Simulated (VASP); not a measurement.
A run of VASP 6.6.1 is set up as follows.

File INCAR:

```
SYSTEM = NaH
PREC = Accurate ; ENCUT = 400
EDIFF = 1E-6 ; ISMEAR = -1
SIGMA = 0.05 ; LREAL = Auto
LASPH = .TRUE. ; NELM = 120
ALGO = Normal ; ISIF = 2
LWAVE = .FALSE. ; LCHARG = .FALSE.
GGA = PS ; NBANDS = 166
ISYM = 0 ; GGA_COMPAT = .FALSE.
```

The input KPOINTS:

```
Automatic mesh
0
Gamma
  1 1 1
  0.25 0.25 0.25
```

POSCAR

```
NaH
1.0
    9.5855340000      0.0000000000      0.0000000000
    0.0000000000      9.5855340000      0.0000000000
    0.0000000000      0.0000000000      9.5855340000
Na H
32 32
Direct
    0.4918030000      0.2386310000      0.2420280000
    0.9731480000      0.9889280000      0.9950280000
    0.9917750000      0.9902280000      0.4933430000
    0.9915250000      0.4908990000      0.9943010000
    0.9950400000      0.4869000000      0.4969230000
    0.5152290000      0.9894590000      0.9951220000
    0.4945070000      0.9928990000      0.4966170000
    0.4953450000      0.4881550000      0.9912420000
    0.2454240000      0.2611700000      0.9951440000
    0.2447660000      0.2431460000      0.4936680000
    0.2455600000      0.7193880000      0.9952910000
    0.2400140000      0.7391490000      0.4961150000
    0.7438090000      0.2428690000      0.9942660000
    0.7466160000      0.2376760000      0.4966150000
    0.7464930000      0.7388990000      0.9898970000
    0.7438740000      0.7379010000      0.4931130000
    0.2451940000      0.9892370000      0.2653270000
    0.2451940000      0.9891180000      0.7231760000
    0.2422380000      0.4881470000      0.2455740000
    0.2444090000      0.4909820000      0.7417120000
    0.7467260000      0.9931100000      0.2443900000
    0.7435490000      0.9901060000      0.7415960000
    0.7420510000      0.4928980000      0.2493270000
    0.7471340000      0.4868960000      0.7453130000
    0.9949690000      0.2396660000      0.2443630000
    0.9942470000      0.2401570000      0.7440040000
    0.9965650000      0.7431160000      0.2406250000
    0.9948980000      0.7401890000      0.7450580000
    0.4992310000      0.4930690000      0.4920090000
    0.4944510000      0.2395780000      0.7448260000
    0.4971790000      0.7377570000      0.2471470000
    0.4905520000      0.7431910000      0.7469310000
    0.2374450000      0.9971840000      0.4942340000
    0.2380290000      0.4901750000      0.9880690000
    0.2431450000      0.4896480000      0.4949000000
    0.7441200000      0.9970580000      0.9871900000
    0.7446380000      0.9908150000      0.4945150000
    0.7446710000      0.4893510000      0.9931990000
    0.7705280000      0.4612790000      0.5207040000
    0.0001000000      0.2347260000      0.9938150000
    0.0013300000      0.2332790000      0.4940310000
    0.0060480000      0.7475160000      0.9897290000
    0.9961150000      0.7423820000      0.4947040000
    0.4868910000      0.2292230000      0.9903890000
    0.4920070000      0.2374990000      0.4950110000
    0.4885960000      0.7462440000      0.9939770000
    0.4621680000      0.7699310000      0.5221310000
    0.0057600000      0.9945050000      0.2366110000
    0.9997130000      0.9906670000      0.7495380000
    0.9969650000      0.4894780000      0.2420910000
    0.0008250000      0.4902430000      0.7508360000
    0.4883360000      0.9907340000      0.2382610000
    0.4867420000      0.9945540000      0.7556730000
    0.4656830000      0.4638890000      0.2148930000
    0.4921480000      0.4894120000      0.7461690000
    0.6206010000      0.6184800000      0.3701860000
    0.2404810000      0.2289590000      0.2365190000
    0.2440840000      0.2347380000      0.7499530000
    0.2438900000      0.7461610000      0.2382640000
    0.2396710000      0.7476230000      0.7557810000
    0.7449520000      0.2376150000      0.2417270000
    0.7441430000      0.2333070000      0.7509310000
    0.7718710000      0.7703310000      0.2120110000
    0.7447130000      0.7423130000      0.7459760000
```

Potentials or basis: VASP PAW PBE potentials, release 64 (Na_pv, H).

Command:

```console
$ cat potpaw_PBE.64/Na_pv/POTCAR potpaw_PBE.64/H/POTCAR > POTCAR
$ mpirun -np 1 vasp_std > vasp.out
```

(1) Predict the pressure.

(2) Estimate the largest force.

(3) What does it give for the band gap on the k mesh?

## Answers

(1) 0.4 GPa.

(2) 0.026 eV/Å.

(3) 1.40 eV.

Caveat: the PAW data sets were made with another functional, which shifts forces and pressure a little.

Timing: the PBEsol single point behind this (64 atoms in its input) needed 15 min of wall time on one MPI rank of Intel Xeon 8259CL. The host was shared with other jobs, which can slow a run.
